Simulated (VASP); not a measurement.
Set up this calculation in VASP 6.6.1, as the native input.

```
Task                   : electric field gradients
Functional             : PBE
Potentials or basis    : VASP PAW PBE potentials, release 64 (Mn_pv)
Cutoff                 : 520 eV
k mesh                 : 20 × 20 × 20
Occupations            : fermi-dirac, width 0.03 eV
Spin                   : collinear spin, ferromagnetic start
Starting moments       : [4.0] μB
Dipole correction      : no
Further INCAR settings : ALGO = Normal; EDIFF = 1e-08; NBANDS = 16
```

The structure of Mn lies in POSCAR:

```
Mn
1.0
   -1.3864450114      1.3864450114      1.3864450114
    1.3864450114     -1.3864450114      1.3864450114
    1.3864450114      1.3864450114     -1.3864450114
Mn
1
Direct
    0.0000000000      0.0000000000      0.0000000000
```

This cell differs from its parent crystal: volume scaled by 0.975.

The input as run:

INCAR

```
SYSTEM = Mn
PREC = Accurate
ENCUT = 520
EDIFF = 1E-8
ISMEAR = -1
SIGMA = 0.03
LREAL = .FALSE.
LASPH = .TRUE.
NELM = 150
ALGO = Normal
ISIF = 2
LWAVE = .FALSE.
LCHARG = .FALSE.
ISPIN = 2
MAGMOM = 4
LORBIT = 11
LMAXMIX = 4
GGA = PE
LEFG = .TRUE.
NBANDS = 16
```

KPOINTS

```
Automatic mesh
0
G
  20 20 20
  0 0 0
```

Potentials or basis: VASP PAW PBE potentials, release 64 (Mn_pv).

The run is started by

```sh
$ cat potpaw_PBE.64/Mn_pv/POTCAR > POTCAR
$ mpirun -np 1 vasp_std > vasp.out
```

Results of the run:

```yaml
Pressure: 6.7 GPa
Net_moment: 0.81 μB per cell
Site_moments: Mn +0.81 μB
Valence_electrons_inside_the_program's_atomic_spheres: Mn 11.99
```

Caveat: without QUAD_EFG the Cq values of the log hold for a quadrupole moment of 1 mb, not for the nuclei; the moment fell far below its start of 4 μB, so a state of higher moment may lie lower in energy.

Run time: 37 s on 1 thread of Intel(R) Xeon(R) 6975P-C (Granite Rapids), with other jobs on the host, peak memory 0.18 GiB.
